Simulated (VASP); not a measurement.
# LuH2 (Fm-3m) in VASP: further runs

LuH2 is run at these levels: r2SCAN, r2SCAN+D4; tasks: relaxation of cell and atoms.

Everything below comes from runs of VASP 6.6.1. Logs are shortened: lines on timing, memory, paths and dates and some standing lists are left out, and cuts for length are marked.

## 1. The cell of the first run

The structure is cubic, space group Fm-3m (No. 225). The conventional cell has a = 5.033 Å, b = 5.033 Å, c = 5.033 Å, α = 90.00°, β = 90.00°, γ = 90.00°. Within 2.9 Å of Lu (site symmetry m-3m) lie 8 H at 2.18 Å. H (site symmetry -43m) has 4 Lu at 2.18 Å and 6 H at 2.52 Å within 2.9 Å.

## 2. Relaxation of cell and atoms, r2SCAN

Input file POSCAR:

```
LuH2
1.0
    0.0000000000      2.5165000000      2.5165000000
    2.5165000000      0.0000000000      2.5165000000
    2.5165000000      2.5165000000      0.0000000000
Lu H
1 2
Direct
    0.0000000000      0.0000000000      0.0000000000
    0.2500000000      0.2500000000      0.2500000000
    0.7500000000      0.7500000000      0.7500000000
```

Input file INCAR.step1:

```
SYSTEM = LuH2
PREC = Accurate
ENCUT = 600
ISMEAR = 1
SIGMA = 0.1
LREAL = .FALSE.
LASPH = .TRUE.
NELM = 100
ISYM = 0
GGA = PE
ALGO = Normal
EDIFF = 1E-4
LWAVE = .TRUE.
LCHARG = .FALSE.
```

Input file INCAR.step2:

```
SYSTEM = LuH2
PREC = Accurate
ENCUT = 600
EDIFF = 1E-7
ISMEAR = 1
SIGMA = 0.1
LREAL = .FALSE.
LASPH = .TRUE.
NELM = 100
ALGO = Normal
ISIF = 3
LWAVE = .FALSE.
LCHARG = .FALSE.
METAGGA = R2SCAN
LMIXTAU = .TRUE.
IBRION = 2
NSW = 60
EDIFFG = -0.01
ISYM = 0
ISTART = 1
```

Input file KPOINTS:

```
Automatic mesh
0
Gamma
  5 5 5
  0.5 0.5 0.5
```

Potentials or basis: VASP PAW PBE potentials, release 64 (Lu, H).

Command:

```
> cat potpaw_PBE.64/Lu/POTCAR potpaw_PBE.64/H/POTCAR > POTCAR
> cp INCAR.step1 INCAR
> mpirun -np 1 vasp_std > vasp.out
> cp INCAR.step2 INCAR
> mpirun -np 1 vasp_std > vasp.out
```

OUTCAR:

```text
SYSTEM = LuH2
   PREC = Accurate
   ENCUT = 600
   EDIFF = 1E-7
   ISMEAR = 1
   LREAL = .FALSE.
   LASPH = .TRUE.
   NELM = 100
   ISIF = 3
   METAGGA = R2SCAN
   IBRION = 2
   NSW = 60
   EDIFFG = -0.01
   ISYM = 0
   ISTART = 1

 ion  position               nearest neighbor table
   1  0.000  0.000  0.000-   3 2.18   3 2.18   3 2.18   2 2.18   2 2.18   2 2.18   3 2.18   2 2.18

   2  0.250  0.250  0.250-   1 2.18   1 2.18   1 2.18   1 2.18
   3  0.750  0.750  0.750-   1 2.18   1 2.18   1 2.18   1 2.18

IMPORTANT INFORMATION: All symmetrisations will be switched off!
NOSYMM: (Re-)initialisation of all symmetry stuff for point group C_1.

----------------------------------------------------------------------------------------

                                     Primitive cell

  volume of cell :      31.8728

  direct lattice vectors                    reciprocal lattice vectors
     0.000000000  2.516500000  2.516500000    -0.198688655  0.198688655  0.198688655
     2.516500000  0.000000000  2.516500000     0.198688655 -0.198688655  0.198688655
     2.516500000  2.516500000  0.000000000     0.198688655  0.198688655 -0.198688655

  length of vectors
     3.558868430  3.558868430  3.558868430     0.344138845  0.344138845  0.344138845

  position of ions in fractional coordinates (direct lattice)
     0.000000000  0.000000000  0.000000000
     0.250000000  0.250000000  0.250000000
     0.750000000  0.750000000  0.750000000

  ion indices of the primitive-cell ions
   primitive index   ion index
                 1           1
                 2           2
                 3           3

----------------------------------------------------------------------------------------

 KPOINTS: Automatic mesh

Automatic generation of k-mesh.
 Grid dimensions read from file:
 generate k-points for:    5    5    5

 Generating k-lattice:

  Cartesian coordinates                     Fractional coordinates (reciprocal lattice)
    -0.039737731  0.039737731  0.039737731     0.200000000  0.000000000  0.000000000
     0.039737731 -0.039737731  0.039737731     0.000000000  0.200000000  0.000000000
     0.039737731  0.039737731 -0.039737731     0.000000000  0.000000000  0.200000000

  Length of vectors
     0.068827769  0.068827769  0.068827769

  Shift w.r.t. Gamma in fractional coordinates (k-lattice)
     0.500000000  0.500000000  0.500000000

 Subroutine IBZKPT returns following result:
 ===========================================

 Found    252 irreducible k-points:

 Following reciprocal coordinates:
            Coordinates               Weight
  0.100000  0.100000  0.100000      2.000000
  0.100000  0.000000  0.000000      2.000000
  0.000000  0.000000 -0.100000      2.000000
  0.000000  0.100000  0.000000      2.000000
  0.300000  0.100000  0.100000      2.000000
  0.100000  0.300000  0.100000      2.000000
[... 16 lines left out ...]
  0.000000  0.400000 -0.100000      2.000000
  0.400000  0.000000 -0.100000      2.000000
 [... further k-points ...]
   k-points           NKPTS =    252   k-points in BZ     NKDIM =    252   number of bands    NBANDS=     17
   number of dos      NEDOS =    301   number of ions     NIONS =      3
   total plane-waves  NPLWV =  21952
   dimension x,y,z NGX =    28 NGY =   28 NGZ =   28
   dimension x,y,z NGXF=    56 NGYF=   56 NGZF=   56
   ions per type =               1   2
   NGX,Y,Z   is equivalent  to a cutoff of  13.08, 13.08, 13.08 a.u.
   NGXF,Y,Z  is equivalent  to a cutoff of  26.16, 26.16, 26.16 a.u.
 SYSTEM =  LuH2
   PREC   = accura    normal or accurate (medium, high low for compatibility)
   ISTART =      1    job   : 0-new  1-cont  2-samecut
   ICHARG =      0    charge: 1-file 2-atom 10-const
   ISPIN  =      1    spin polarized calculation?
   LNONCOLLINEAR =      F non collinear calculations
   LSORBIT =      F    spin-orbit coupling
   LASPH  =      T    aspherical Exc in radial PAW
   ENCUT  =  600.0 eV  44.10 Ry    6.64 a.u.   7.11  7.11  7.11*2*pi/ulx,y,z
   NELM   =    100;   NELMIN=  2; NELMDL=  0     # of ELM steps
   EDIFF  = 0.1E-06   stopping-criterion for ELM
   LREAL  =      F    real-space projection
   EDIFFG = -.1E-01   stopping-criterion for IOM
   NSW    =     60    number of steps for IOM
   IBRION =      2    ionic relax: 0-MD 1-quasi-New 2-CG
   NFREE  =      1    steps in history (QN), initial steepest desc. (CG)
   ISIF   =      3    stress and relaxation
   ISYM   =      0    0-nonsym 1-usesym 2-fastsym
   POTIM  = 0.5000    time-step for ionic-motion
   TEBEG  =    0.0;   TEEND  =   0.0 temperature during run
   PSTRESS=    0.0 pullay stress
   NELECT =      27.0000    total number of electrons
   NUPDOWN=      -1.0000    fix difference up-down
   EMIN   =  10.00;   EMAX   =-10.00  energy-range for DOS
   EFERMI =   0.00;   METHOD = LEGACY
   ISMEAR =     1;   SIGMA  =   0.10  broadening in eV -4-tet -1-fermi 0-gaus
   EFERMI_NEDOS =   21; number of points for ismear=-14 and -15
   IALGO  =     38    algorithm
   IMIX   =      4    mixing-type and parameters
     AMIX     =   0.40;   BMIX     =  1.00
     AMIX_MAG =   1.60;   BMIX_MAG =  1.00
  volume/ion in A,a.u.               =      10.62        71.70
  Fermi-wavevector in a.u.,A,eV,Ry     =   1.549016  2.927215 32.646494  2.399450
  Thomas-Fermi vector in A             =   2.653883
   LORBIT       =      0    0 simple, 1 ext, 2 COOP (PROOUT), +10 PAW based schemes
   METAGGA = R2SCAN    functional components
   LHFCALC =     F    Hartree Fock is set to
   AEXX    =    0.0000 exact exchange contribution
   IVDW    =     0    specifies the selected vdW correction
   LEPSILON=     F    determine dielectric tensor
   LRPA    =     F    only Hartree local field effects (RPA)
 conjugate gradient relaxation of ions
 non-spin polarized calculation
 Methfessel and Paxton  Order N= 1 SIGMA  =   0.10
  energy-cutoff  :      600.00
  volume of cell :       31.87
 maximum number of plane-waves:      1071
   NGX = 15   NGY = 15   NGZ = 15

--------------------------------------- Ionic step        1  -------------------------------------------

 number of electron      27.0000002 magnetization

 Free energy of the ion-electron system (eV)
  ---------------------------------------------------
  ext. energy  EPLUGINS =         0.00000000
  ---------------------------------------------------
  free energy    TOTEN  =       -47.26195843 eV

  energy without entropy =      -47.26065125  energy(sigma->0) =      -47.26152270

------------------------ aborting loop because EDIFF is reached ----------------------------------------

  FORCE on cell =-STRESS in cart. coord.  units (eV):
  Direction    XX          YY          ZZ          XY          YZ          ZX
  --------------------------------------------------------------------------------------
  -------------------------------------------------------------------------------------
  Total       -0.3125217     -0.3125214     -0.3125219     -0.0004192     -0.0004190     -0.0004195
  in kB      -15.7097748    -15.7097599    -15.7097862     -0.0210725     -0.0210618     -0.0210885
  external PRESSURE =     -15.7097736 kB  Pullay stress =       0.0000000 kB

 VOLUME and BASIS-vectors are now :
 -----------------------------------------------------------------------------
  energy-cutoff  :      600.00
  volume of cell :       31.87
      direct lattice vectors                 reciprocal lattice vectors
     0.000000000  2.516500000  2.516500000    -0.198688655  0.198688655  0.198688655
     2.516500000  0.000000000  2.516500000     0.198688655 -0.198688655  0.198688655
     2.516500000  2.516500000  0.000000000     0.198688655  0.198688655 -0.198688655

 POSITION                                       TOTAL-FORCE (eV/Angst)
 -----------------------------------------------------------------------------------
      0.00000      0.00000      0.00000         0.000000      0.000000     -0.000000
      1.25825      1.25825      1.25825        -0.000083     -0.000083     -0.000083
      3.77475      3.77475      3.77475         0.000083      0.000083      0.000083
 -----------------------------------------------------------------------------------
    total drift:                                0.000000      0.000000     -0.000000

  FREE ENERGIE OF THE ION-ELECTRON SYSTEM (eV)
  ---------------------------------------------------
  free  energy   TOTEN  =       -47.2619584285 eV

  energy  without entropy=      -47.2606512512  energy(sigma->0) =      -47.26152270

--------------------------------------- Ionic step        2  -------------------------------------------

 number of electron      27.0000000 magnetization

 Free energy of the ion-electron system (eV)
  ---------------------------------------------------
  ext. energy  EPLUGINS =         0.00000000
  ---------------------------------------------------
  free energy    TOTEN  =       -47.26387539 eV

  energy without entropy =      -47.26256714  energy(sigma->0) =      -47.26343931

 E-fermi :   2.7321     XC(G=0): -11.9391

 val. band max:        2.3986514022   @ k =   0.5000  -0.4000  -0.2000
 cond. band min:       2.7418863229   @ k =  -0.2000   0.0000   0.5000
 fundamental gap:      0.3432349207
 Fermi energy:         2.7320584497

 k-point     1 :       0.1000    0.1000    0.1000
  band No.  band energies     occupation
      1     -55.1654      2.00000
      2     -25.0636      2.00000
      3     -25.0228      2.00000
      4     -25.0228      2.00000
      5      -6.8328      2.00000
      6      -2.7783      2.00000
[... 9 lines left out ...]
     16       5.5274      0.00000
     17       7.2114      0.00000

 k-point     2 :       0.1000    0.0000    0.0000
  band No.  band energies     occupation
      1     -55.1654      2.00000
      2     -25.0637      2.00000
      3     -25.0228      2.00000
      4     -25.0227      2.00000
      5      -6.8328      2.00000
      6      -2.7783      2.00000
[... 9 lines left out ...]
     16       5.5271      0.00000
     17       7.2115      0.00000

 k-point     3 :       0.0000    0.0000   -0.1000
  band No.  band energies     occupation
      1     -55.1654      2.00000
      2     -25.0637      2.00000
      3     -25.0228      2.00000
      4     -25.0227      2.00000
      5      -6.8328      2.00000
      6      -2.7783      2.00000
[... 9 lines left out ...]
     16       5.5271      0.00000
     17       7.2115      0.00000

 k-point     4 :       0.0000    0.1000    0.0000
  band No.  band energies     occupation
      1     -55.1654      2.00000
      2     -25.0637      2.00000
      3     -25.0228      2.00000
      4     -25.0227      2.00000
      5      -6.8328      2.00000
      6      -2.7783      2.00000
[... 9 lines left out ...]
     16       5.5271      0.00000
     17       7.2115      0.00000
[... 343 lines left out ...]
      1     -55.1434      2.00000
      2     -25.4467      2.00000
      3     -25.1088      2.00000
      4     -25.0747      2.00000
      5      -4.2339      2.00000
      6      -2.7954      2.00000
[... 9 lines left out ...]
     16       8.1647      0.00000
     17       8.7196      0.00000

 k-point    23 :       0.0000    0.4000   -0.1000
  band No.  band energies     occupation
      1     -55.1434      2.00000
      2     -25.4467      2.00000
      3     -25.1088      2.00000
      4     -25.0747      2.00000
      5      -4.2339      2.00000
      6      -2.7954      2.00000
[... 9 lines left out ...]
     16       8.1647      0.00000
     17       8.7196      0.00000

 k-point    24 :       0.4000    0.0000   -0.1000
  band No.  band energies     occupation
      1     -55.1434      2.00000
      2     -25.4467      2.00000
      3     -25.1088      2.00000
      4     -25.0747      2.00000
      5      -4.2339      2.00000
      6      -2.7954      2.00000
[... 9 lines left out ...]
     16       8.1647      0.00000
     17       8.7196      0.00000

 [... further k-points ...]

------------------------ aborting loop because EDIFF is reached ----------------------------------------

  FORCE on cell =-STRESS in cart. coord.  units (eV):
  Direction    XX          YY          ZZ          XY          YZ          ZX
  --------------------------------------------------------------------------------------
  -------------------------------------------------------------------------------------
  Total       -0.0253269     -0.0253266     -0.0253270     -0.0005563     -0.0005567     -0.0005559
  in kB       -1.2925168     -1.2925022     -1.2925220     -0.0283903     -0.0284126     -0.0283683
  external PRESSURE =      -1.2925137 kB  Pullay stress =       0.0000000 kB

 VOLUME and BASIS-vectors are now :
 -----------------------------------------------------------------------------
  energy-cutoff  :      600.00
  volume of cell :       31.39
      direct lattice vectors                 reciprocal lattice vectors
    -0.000033941  2.503836070  2.503836050    -0.199689526  0.199692232  0.199692232
     2.503836037 -0.000033922  2.503836027     0.199692234 -0.199689527  0.199692236
     2.503836049  2.503836059 -0.000033932     0.199692232  0.199692233 -0.199689528

 POSITION                                       TOTAL-FORCE (eV/Angst)
 -----------------------------------------------------------------------------------
      2.50380      2.50380      5.00767        -0.000000     -0.000000      0.000000
      1.25191      1.25191      1.25191        -0.000002     -0.000002     -0.000003
      3.75573      3.75573      3.75573         0.000003      0.000003      0.000002
 -----------------------------------------------------------------------------------
    total drift:                               -0.000000     -0.000001      0.000000

  FREE ENERGIE OF THE ION-ELECTRON SYSTEM (eV)
  ---------------------------------------------------
  free  energy   TOTEN  =       -47.2638753940 eV

  energy  without entropy=      -47.2625671355  energy(sigma->0) =      -47.26343931

 reached required accuracy - stopping structural energy minimisation
```

Wall time 13 min (1 thread of Intel Xeon 6975P-C (Granite Rapids), shared host); peak memory 0.33 GiB.

What came out:

| Item | Value |
| --- | --- |
| Free energy | -47.2639 eV |
| Relaxed volume | 10.46 Å³/atom |
| Relaxed cell | a = 3.541 Å, b = 3.541 Å, c = 3.541 Å, α = 60.00°, β = 60.00°, γ = 60.00° |
| Space group after relaxing (to 0.1 Å) | Fm-3m (No. 225) |
| Energy gained by relaxing | 0.6 meV/atom |
| Ionic steps | 2 |
| Pressure after relaxing | -0.1 GPa |
| Band gap on the k mesh | zero (an odd number of electrons rules out a gap without spin polarisation) |

The path:
```csv
step,energy change (eV),largest force (eV/Å),pressure (GPa),volume (Å³)
1,0.0000,0.0001,-1.57,31.87
2,-0.0019,0.0000,-0.13,31.39
```

Final structure:
```xyz
3
Lattice="0.0000 2.5038 2.5038 2.5038 0.0000 2.5038 2.5038 2.5038 0.0000" Properties=species:S:1:pos:R:3 pbc="T T T"
Lu    2.5038    2.5038    5.0077
H     1.2519    1.2519    1.2519
H     3.7557    3.7557    3.7557
```

Levels at points of the mesh, in eV from the Fermi level:
| k point | band 9 | band 10 | band 11 | band 12 | band 13 | band 14 | band 15 | band 16 | band 17 |
| --- | --- | --- | --- | --- | --- | --- | --- | --- | --- |
| (0.50, 0.50, 0.50) | -5.13 | -5.10 | -5.10 | -5.07 | -4.26 | 1.74 | 1.74 | 5.01 | 6.16 |
| (0.50, 0.00, 0.00) | -5.13 | -5.10 | -5.10 | -5.07 | -4.26 | 1.74 | 1.74 | 5.01 | 6.16 |
| (0.00, 0.00, 0.50) | -5.13 | -5.10 | -5.10 | -5.07 | -4.26 | 1.74 | 1.74 | 5.01 | 6.16 |
| (0.00, 0.50, 0.00) | -5.13 | -5.10 | -5.10 | -5.07 | -4.26 | 1.74 | 1.74 | 5.01 | 6.16 |

Caveat: the k points lie up to 0.43 Å⁻¹ apart in the final cell, too coarse for converged energies and pressures of a metal; the PAW data sets were made with another functional, which shifts forces and pressure a little; spin-orbit coupling is left out, which moves the levels of the heavy elements; an odd number of electrons without spin polarisation forces a metal; a magnetic or distorted state may lie lower.

## 3. Relaxation of cell and atoms, r2SCAN+D4

POSCAR is that of step 2.

INCAR.step1 is that of step 2.

INCAR.step2: that of step 2 with these lines changed.

```diff
@@ -3,3 +3,3 @@
 ENCUT = 600
-EDIFF = 1E-7
+EDIFF = 1E-6
 ISMEAR = 1
@@ -15,2 +15,7 @@
 LMIXTAU = .TRUE.
+IVDW = 13
+VDW_S6 = 1.0
+VDW_S8 = 0.6018749
+VDW_A1 = 0.51559235
+VDW_A2 = 5.77342911
 IBRION = 2
```

KPOINTS is that of step 2.

Potentials or basis: VASP PAW PBE potentials, release 64 (Lu, H).

Command:

```
> cat potpaw_PBE.64/Lu/POTCAR potpaw_PBE.64/H/POTCAR > POTCAR
> cp INCAR.step1 INCAR
> mpirun -np 1 vasp_std > vasp.out
> cp INCAR.step2 INCAR
> mpirun -np 1 vasp_std > vasp.out
```

Run time: 9.9 min. Hardware: 1 thread of Intel Xeon 6975P-C (Granite Rapids), shared host; peak memory 0.34 GiB.

The run converged. Its results:

| Quantity | Value |
| --- | --- |
| Free energy | -47.5055 eV |
| Relaxed volume | 10.31 Å³/atom |
| Relaxed cell | a = 3.524 Å, b = 3.524 Å, c = 3.524 Å, α = 60.00°, β = 60.00°, γ = 60.00° |
| Space group after relaxing (to 0.1 Å) | Fm-3m (No. 225) |
| Energy gained by relaxing | 2.6 meV/atom |
| Ionic steps | 2 |
| Pressure after relaxing | -0.1 GPa |
| Band gap on the k mesh | zero (an odd number of electrons rules out a gap without spin polarisation) |
| Dispersion energy per atom | -0.081 eV |

The path:
| step | energy change (eV) | largest force (eV/Å) | pressure (GPa) | volume (Å³) |
| --- | --- | --- | --- | --- |
| 1 | 0.0000 | 0.0001 | -3.08 | 31.87 |
| 2 | -0.0079 | 0.0000 | -0.15 | 30.94 |

Final structure:
```
Lu H
1.0
    -0.00003    2.49169    2.49169
     2.49169   -0.00003    2.49169
     2.49169    2.49169   -0.00003
Lu H
1 2
Direct
  0.00000 0.00000 0.00000
  0.25000 0.25000 0.25000
  0.75000 0.75000 0.75000
```

Levels at points of the mesh, in eV from the Fermi level:
| k point | band 11 | band 12 | band 13 | band 14 | band 15 | band 16 |
| --- | --- | --- | --- | --- | --- | --- |
| (0.50, 0.50, 0.50) | -5.04 | -5.02 | -4.22 | 1.75 | 1.75 | 5.06 |
| (0.50, 0.00, 0.00) | -5.04 | -5.02 | -4.22 | 1.75 | 1.75 | 5.06 |
| (0.00, 0.00, 0.50) | -5.04 | -5.02 | -4.22 | 1.75 | 1.75 | 5.06 |
| (0.00, 0.50, 0.00) | -5.04 | -5.02 | -4.22 | 1.75 | 1.75 | 5.06 |

Caveat: the k points lie up to 0.44 Å⁻¹ apart in the final cell, too coarse for converged energies and pressures of a metal; the PAW data sets were made with another functional, which shifts forces and pressure a little; spin-orbit coupling is left out, which moves the levels of the heavy elements; an odd number of electrons without spin polarisation forces a metal; a magnetic or distorted state may lie lower.

The gap in the log of VASP goes by the Fermi energy; the results here count the filled bands.